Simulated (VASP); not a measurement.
IrC (rocksalt type): single point with LDA

IrC (rocksalt type):

```
Ir C
1.0
     0.00000    2.15501    2.15501
     2.15501    0.00000    2.15501
     2.15501    2.15501    0.00000
Ir C
1 1
Direct
  0.00000 0.00000 0.00000
  0.50000 0.50000 0.50000
```

| Property | Result |
| --- | --- |
| Program | VASP 6.6.1 |
| Task | single point |
| Functional | LDA |
| Potentials or basis | VASP PAW LDA potentials, release 64 (Ir, C) |
| Cutoff | 600 eV |
| k mesh | 15 × 15 × 15 |
| Occupations | fermi-dirac, width 0.1 eV |
| Spin | no spin polarisation |
| Dipole correction | no |
| Further INCAR settings | ALGO = Normal; EDIFF = 1e-06; NBANDS = 14 |

```json
{"Pressure": "8.6 GPa", "Band gap on the k mesh": "zero (an odd number of electrons rules out a gap without spin polarisation)"}
```

Levels at points of the mesh, in eV from the Fermi level:
```tsv
k point	band 4	band 5	band 6	band 7	band 8	band 9
(0.00, 0.00, 0.00)	-4.19	-3.16	-3.16	-0.71	-0.71	-0.71
```

It took 19 s on 1 thread of Intel(R) Xeon(R) Processor (Emerald Rapids) (shared host), peak memory 0.17 GiB.

Caveat: the cell stands under pressure; spin-orbit coupling is left out, which moves the levels of the heavy elements; an odd number of electrons without spin polarisation forces a metal; a magnetic or distorted state may lie lower.
